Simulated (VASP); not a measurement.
# PrB (F-43m) in VASP: single point with PBE

Aim: the single point of PrB with PBE.

All numbers are computed with VASP 6.6.1; they aren't measurements. Logs are shortened: lines on timing, memory, paths and dates and some standing lists are left out, and cuts for length are marked.

**1. The cell of the first run**

It takes space group F-43m (No. 216, cubic). Conventional cell: a = 4.991 Å, b = 4.991 Å, c = 4.991 Å, α = 90.00°, β = 90.00°, γ = 90.00°. Pr (site symmetry -43m) has 4 B at 2.16 Å within 2.9 Å. Within 2.9 Å of B (site symmetry -43m) lie 4 Pr at 2.16 Å.

The cell was generated, and may not be a known phase.

**2. Single point, PBE**

Contents of INCAR:

```
SYSTEM = PrB
PREC     = Accurate       ! precision mode
ENCUT    = 600            ! plane-wave cutoff, eV
EDIFF    = 1E-6           ! SCF threshold, eV
ISMEAR   = 0              ! smearing method
SIGMA    = 0.1            ! smearing width, eV
LREAL    = .FALSE.        ! projectors in reciprocal space
LASPH    = .TRUE.         ! aspherical terms in the spheres
NELM     = 200            ! most SCF steps
ALGO     = Normal         ! electronic algorithm
ISIF     = 2              ! what is computed and relaxed
LWAVE    = .FALSE.        ! write WAVECAR
LCHARG   = .FALSE.        ! write CHGCAR
GGA      = PE             ! functional
NBANDS   = 15             ! bands
GGA_COMPAT= .FALSE.      
LMAXMIX  = 6              ! l up to which the mixer works
```

Contents of KPOINTS:

```
Automatic mesh
0
G
  6 6 6
  0 0 0
```

Contents of POSCAR:

```
PrB
1.0
    0.0000000000      2.4953698100      2.4953698100
    2.4953698100      0.0000000000      2.4953698100
    2.4953698100      2.4953698100      0.0000000000
Pr B
1 1
Direct
    0.0000000000      0.0000000000      0.0000000000
    0.2500000000      0.2500000000      0.2500000000
```

Potentials or basis: VASP PAW PBE potentials, release 64 (Pr, B).

On the command line:

```console
$ cat potpaw_PBE.64/Pr/POTCAR potpaw_PBE.64/B/POTCAR > POTCAR
$ mpirun -np 1 vasp_std > vasp.out
```

OUTCAR:

```text
SYSTEM = PrB
   PREC = Accurate
   ENCUT = 600
   EDIFF = 1E-6
   ISMEAR = 0
   LREAL = .FALSE.
   LASPH = .TRUE.
   NELM = 200
   ISIF = 2
   GGA = PE

 ion  position               nearest neighbor table
   1  0.000  0.000  0.000-   2 2.16   2 2.16   2 2.16   2 2.16
   2  0.250  0.250  0.250-   1 2.16   1 2.16   1 2.16   1 2.16

  LATTYP: Found a face centered cubic cell.
 ALAT       =     4.9907396200

  Lattice vectors:

 A1 = (   0.0000000000,   2.4953698100,   2.4953698100)
 A2 = (   2.4953698100,   0.0000000000,   2.4953698100)
 A3 = (   2.4953698100,   2.4953698100,   0.0000000000)

Analysis of symmetry for initial positions (statically):
=====================================================================
 Subroutine PRICEL returns:
 Original cell was already a primitive cell.

 Routine SETGRP: Setting up the symmetry group for a
 face centered cubic supercell.

 Subroutine GETGRP returns: Found 24 space group operations
 (whereof 24 operations were pure point group operations)
 out of a pool of 48 trial point group operations.

The static configuration has the point symmetry T_d .

Analysis of symmetry for dynamics (positions and initial velocities):
=====================================================================
 Subroutine PRICEL returns:
 Original cell was already a primitive cell.

 Routine SETGRP: Setting up the symmetry group for a
 face centered cubic supercell.

 Subroutine GETGRP returns: Found 24 space group operations
 (whereof 24 operations were pure point group operations)
 out of a pool of 48 trial point group operations.

The dynamic configuration has the point symmetry T_d .

 Subroutine INISYM returns: Found 24 space group operations
 (whereof 24 operations are pure point group operations),
 and found     1 'primitive' translations

----------------------------------------------------------------------------------------

                                     Primitive cell

  volume of cell :      31.0767

  direct lattice vectors                    reciprocal lattice vectors
     0.000000000  2.495369810  2.495369810    -0.200371103  0.200371103  0.200371103
     2.495369810  0.000000000  2.495369810     0.200371103 -0.200371103  0.200371103
     2.495369810  2.495369810  0.000000000     0.200371103  0.200371103 -0.200371103

  length of vectors
     3.528985828  3.528985828  3.528985828     0.347052930  0.347052930  0.347052930

  position of ions in fractional coordinates (direct lattice)
     0.000000000  0.000000000  0.000000000
     0.250000000  0.250000000  0.250000000

  ion indices of the primitive-cell ions
   primitive index   ion index
                 1           1
                 2           2

----------------------------------------------------------------------------------------

 KPOINTS: Automatic mesh

Automatic generation of k-mesh.
 Grid dimensions read from file:
 generate k-points for:    6    6    6

 Generating k-lattice:

  Cartesian coordinates                     Fractional coordinates (reciprocal lattice)
    -0.033395184  0.033395184  0.033395184     0.166666667  0.000000000  0.000000000
     0.033395184 -0.033395184  0.033395184     0.000000000  0.166666667  0.000000000
     0.033395184  0.033395184 -0.033395184     0.000000000  0.000000000  0.166666667

  Length of vectors
     0.057842155  0.057842155  0.057842155

  Shift w.r.t. Gamma in fractional coordinates (k-lattice)
     0.000000000  0.000000000  0.000000000

 Subroutine IBZKPT returns following result:
 ===========================================

 Found     16 irreducible k-points:

 Following reciprocal coordinates:
            Coordinates               Weight
  0.000000  0.000000  0.000000      1.000000
  0.166667  0.000000  0.000000      8.000000
  0.333333  0.000000  0.000000      8.000000
  0.500000  0.000000  0.000000      4.000000
  0.166667  0.166667  0.000000      6.000000
  0.333333  0.166667  0.000000     24.000000
[... 8 lines left out ...]
 -0.333333  0.333333  0.166667     24.000000
 -0.333333  0.500000  0.166667     12.000000
   k-points           NKPTS =     16   k-points in BZ     NKDIM =     16   number of bands    NBANDS=     15
   number of dos      NEDOS =    301   number of ions     NIONS =      2
   total plane-waves  NPLWV =  21952
   dimension x,y,z NGX =    28 NGY =   28 NGZ =   28
   dimension x,y,z NGXF=    56 NGYF=   56 NGZF=   56
   ions per type =               1   1
   NGX,Y,Z   is equivalent  to a cutoff of  13.19, 13.19, 13.19 a.u.
   NGXF,Y,Z  is equivalent  to a cutoff of  26.38, 26.38, 26.38 a.u.
 SYSTEM =  PrB
   PREC   = accura    normal or accurate (medium, high low for compatibility)
   ISTART =      0    job   : 0-new  1-cont  2-samecut
   ICHARG =      2    charge: 1-file 2-atom 10-const
   ISPIN  =      1    spin polarized calculation?
   LNONCOLLINEAR =      F non collinear calculations
   LSORBIT =      F    spin-orbit coupling
   LASPH  =      T    aspherical Exc in radial PAW
   ENCUT  =  600.0 eV  44.10 Ry    6.64 a.u.   7.05  7.05  7.05*2*pi/ulx,y,z
   NELM   =    200;   NELMIN=  2; NELMDL= -5     # of ELM steps
   EDIFF  = 0.1E-05   stopping-criterion for ELM
   LREAL  =      F    real-space projection
   EDIFFG = 0.1E-04   stopping-criterion for IOM
   NSW    =      0    number of steps for IOM
   IBRION =     -1    ionic relax: 0-MD 1-quasi-New 2-CG
   NFREE  =      0    steps in history (QN), initial steepest desc. (CG)
   ISIF   =      2    stress and relaxation
   ISYM   =      2    0-nonsym 1-usesym 2-fastsym
   POTIM  = 0.5000    time-step for ionic-motion
   TEBEG  =    0.0;   TEEND  =   0.0 temperature during run
   PSTRESS=    0.0 pullay stress
   NELECT =      16.0000    total number of electrons
   NUPDOWN=      -1.0000    fix difference up-down
   EMIN   =  10.00;   EMAX   =-10.00  energy-range for DOS
   EFERMI =   0.00;   METHOD = LEGACY
   ISMEAR =     0;   SIGMA  =   0.10  broadening in eV -4-tet -1-fermi 0-gaus
   EFERMI_NEDOS =   21; number of points for ismear=-14 and -15
   IALGO  =     38    algorithm
   IMIX   =      4    mixing-type and parameters
     AMIX     =   0.40;   BMIX     =  1.00
     AMIX_MAG =   1.60;   BMIX_MAG =  1.00
  volume/ion in A,a.u.               =      15.54       104.86
  Fermi-wavevector in a.u.,A,eV,Ry     =   1.312109  2.479526 23.424198  1.721630
  Thomas-Fermi vector in A             =   2.442524
   LORBIT       =      0    0 simple, 1 ext, 2 COOP (PROOUT), +10 PAW based schemes
   GGA     = PE    functional components
   LHFCALC =     F    Hartree Fock is set to
   AEXX    =    0.0000 exact exchange contribution
   IVDW    =     0    specifies the selected vdW correction
   LEPSILON=     F    determine dielectric tensor
   LRPA    =     F    only Hartree local field effects (RPA)
 non-spin polarized calculation
 Gauss-broadening in eV      SIGMA  =   0.10
  energy-cutoff  :      600.00
  volume of cell :       31.08
 maximum number of plane-waves:      1056
   NGX = 15   NGY = 15   NGZ = 15

 number of electron      16.0000003 magnetization

 Free energy of the ion-electron system (eV)
  ---------------------------------------------------
  ext. energy  EPLUGINS =         0.00000000
  ---------------------------------------------------
  free energy    TOTEN  =        -9.12777454 eV

  energy without entropy =       -9.12123797  energy(sigma->0) =       -9.12450625

 E-fermi :   7.6356     XC(G=0): -11.5343

 val. band max:        7.6127809424   @ k =   0.5000   0.0000   0.0000
 cond. band min:       7.6411946853   @ k =   0.1667   0.0000   0.0000
 fundamental gap:      0.0284137429
 Fermi energy:         7.6355675442

 k-point     1 :       0.0000    0.0000    0.0000
  band No.  band energies     occupation
      1     -27.5733      2.00000
      2      -8.8165      2.00000
      3      -8.8165      2.00000
      4      -8.8165      2.00000
      5       1.5681      2.00000
      6       5.5501      2.00000
      7       5.5501      2.00000
      8       5.5501      2.00000
      9       7.4421      1.99378
     10       8.2129      0.00000
     11       8.2129      0.00000
     12       8.2129      0.00000
     13       8.3851      0.00000
     14       8.3851      0.00000
     15       8.3851      0.00000

 k-point     2 :       0.1667    0.0000    0.0000
  band No.  band energies     occupation
      1     -27.5033      2.00000
      2      -9.4554      2.00000
      3      -8.9012      2.00000
      4      -8.9012      2.00000
      5       2.2642      2.00000
      6       5.6220      2.00000
      7       5.8054      2.00000
      8       5.8054      2.00000
      9       7.6412      0.93657
     10       8.1377      0.00000
     11       8.1377      0.00000
     12       8.2260      0.00000
     13       8.3888      0.00000
     14       8.5470      0.00000
     15       8.5470      0.00000

 k-point     3 :       0.3333    0.0000    0.0000
  band No.  band energies     occupation
      1     -27.3588      2.00000
      2     -10.5348      2.00000
      3      -9.0633      2.00000
      4      -9.0633      2.00000
      5       2.7507      2.00000
      6       6.1981      2.00000
      7       6.1981      2.00000
      8       7.0768      2.00000
      9       7.7531      0.09635
     10       8.0840      0.00000
     11       8.0840      0.00000
     12       8.3962      0.00000
     13       8.4301      0.00000
     14       8.5282      0.00000
     15       8.5282      0.00000

 k-point     4 :       0.5000    0.0000    0.0000
  band No.  band energies     occupation
      1     -27.2840      2.00000
      2     -11.0092      2.00000
      3      -9.1410      2.00000
      4      -9.1410      2.00000
      5       2.7182      2.00000
      6       6.3345      2.00000
      7       6.3345      2.00000
      8       7.6128      1.25274
      9       8.0672      0.00000
     10       8.0676      0.00000
     11       8.0676      0.00000
     12       8.3924      0.00000
     13       8.3924      0.00000
     14       8.4000      0.00000
     15       9.3230      0.00000
[... 163 lines left out ...]
 k-point    14 :       0.5000    0.3333    0.1667
  band No.  band energies     occupation
      1     -27.2620      2.00000
      2     -10.5229      2.00000
      3      -9.7667      2.00000
      4      -9.3570      2.00000
      5       3.7813      2.00000
      6       5.4229      2.00000
      7       6.6384      2.00000
      8       7.2515      2.00000
      9       8.0067      0.00000
     10       8.0711      0.00000
     11       8.1527      0.00000
     12       8.1853      0.00000
     13       8.3035      0.00000
     14       8.6098      0.00000
     15       9.9423      0.00000

 k-point    15 :      -0.3333    0.3333    0.1667
  band No.  band energies     occupation
      1     -27.2119      2.00000
      2     -10.6127      2.00000
      3     -10.0079      2.00000
      4      -9.4900      2.00000
      5       3.9888      2.00000
      6       6.0046      2.00000
      7       6.6524      2.00000
      8       7.2696      2.00000
      9       7.9883      0.00000
     10       8.0945      0.00000
     11       8.1595      0.00000
     12       8.2164      0.00000
     13       8.4326      0.00000
     14       8.6518      0.00000
     15      10.3223      0.00000

 k-point    16 :      -0.3333    0.5000    0.1667
  band No.  band energies     occupation
      1     -27.1877      2.00000
      2     -10.6381      2.00000
      3      -9.9669      2.00000
      4      -9.7066      2.00000
      5       3.9835      2.00000
      6       5.1132      2.00000
      7       7.1618      2.00000
      8       7.4050      1.99889
      9       7.9668      0.00000
     10       8.1315      0.00000
     11       8.1363      0.00000
     12       8.2012      0.00000
     13       8.3163      0.00000
     14       9.3507      0.00000
     15      10.3066      0.00000

------------------------ aborting loop because EDIFF is reached ----------------------------------------

  FORCE on cell =-STRESS in cart. coord.  units (eV):
  Direction    XX          YY          ZZ          XY          YZ          ZX
  --------------------------------------------------------------------------------------
  -------------------------------------------------------------------------------------
  Total        7.2117327      7.2117327      7.2117327      0.0000000     -0.0000000      0.0000000
  in kB      371.8052004    371.8052004    371.8052004      0.0000000     -0.0000000      0.0000000
  external PRESSURE =     371.8052004 kB  Pullay stress =       0.0000000 kB

 VOLUME and BASIS-vectors are now :
 -----------------------------------------------------------------------------
  energy-cutoff  :      600.00
  volume of cell :       31.08
      direct lattice vectors                 reciprocal lattice vectors
     0.000000000  2.495369810  2.495369810    -0.200371103  0.200371103  0.200371103
     2.495369810  0.000000000  2.495369810     0.200371103 -0.200371103  0.200371103
     2.495369810  2.495369810  0.000000000     0.200371103  0.200371103 -0.200371103

 POSITION                                       TOTAL-FORCE (eV/Angst)
 -----------------------------------------------------------------------------------
      0.00000      0.00000      0.00000        -0.000000     -0.000000      0.000000
      1.24768      1.24768      1.24768         0.000000      0.000000     -0.000000
 -----------------------------------------------------------------------------------
    total drift:                               -0.000000     -0.000000     -0.000000

  FREE ENERGIE OF THE ION-ELECTRON SYSTEM (eV)
  ---------------------------------------------------
  free  energy   TOTEN  =        -9.1277745362 eV

  energy  without entropy=       -9.1212379690  energy(sigma->0) =       -9.12450625
```

Wall time 31 s (1 thread of Intel Xeon 8481C, shared host); peak memory 0.17 GiB.

Results:

```
Free energy            : -9.1278 eV
Pressure               : 37.2 GPa
Band gap on the k mesh : zero (bands 8 and 9 overlap by 0.25 eV)
```

Levels at points of the mesh, in eV from the Fermi level:
```tsv
k point	band 5	band 6	band 7	band 8	band 9	band 10	band 11	band 12
(0.00, 0.00, 0.00)	-6.07	-2.09	-2.09	-2.09	-0.19	0.58	0.58	0.58
(0.50, 0.00, 0.00)	-4.92	-1.30	-1.30	-0.02	0.43	0.43	0.43	0.76
(0.50, 0.50, 0.00)	-4.36	-3.59	0.05	0.05	0.30	0.49	0.49	0.57
```

Caveat: the k points lie up to 0.36 Å⁻¹ apart; spin-orbit coupling is left out, which moves the levels of the heavy elements; semilocal functionals describe open f shells poorly, which spoils levels, moments and volumes.

The gap in the log of VASP goes by the Fermi energy; the results here count the filled bands.